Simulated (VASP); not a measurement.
The system is NbN.

```xyz
2
Lattice="0.0000 2.2354 2.2354 2.2354 0.0000 2.2354 2.2354 2.2354 0.0000" Properties=species:S:1:pos:R:3 pbc="T T T"
Nb    0.0000    0.0000    0.0000
N     2.2354    2.2354    2.2354
```

| Property | Result |
| --- | --- |
| Program | VASP 6.6.1 |
| Task | relaxation of cell and atoms |
| Functional | PBE |
| Potentials or basis | VASP PAW PBE potentials, release 64 (Nb_sv, N) |
| Cutoff | 600 eV |
| k mesh | 10 × 10 × 10 |
| Occupations | methfessel-paxton, width 0.0126 eV |
| Spin | no spin polarisation |

At the start: pressure -10.2 GPa; volume 11.17 Å³/atom.

Task: How do energy, volume and symmetry change on relaxing?

Result: Over 3 steps the energy falls by 12.8 meV/atom and the volume is 10.79 Å³/atom (-3.4 %); space group Fm-3m (No. 225, to 0.1 Å) before and after.

The path:
```tsv
step	energy change (eV)	largest force (eV/Å)	pressure (GPa)	volume (Å³)
1	0.0000	0.0000	-10.16	22.34
2	0.0773	0.0000	24.60	20.13
3	-0.0257	0.0000	-0.23	21.57
```

Final structure:
```
CELL_PARAMETERS angstrom
0.00000 2.20953 2.20953
2.20953 0.00000 2.20953
2.20953 2.20953 0.00000
ATOMIC_POSITIONS crystal
Nb 0.00000 0.00000 0.00000
N 0.50000 0.50000 0.50000
```

Caveat: the highest band is partly filled, so the run has too few bands.

Timing: the PBE cell relaxation behind this (2 atoms in its input) took 60 s (wall time) on one MPI rank of AMD EPYC 7R13 (Zen 3). Launch command: `mpirun -np 1 vasp_std > vasp.out`. The host was shared with other jobs, which can slow a run.
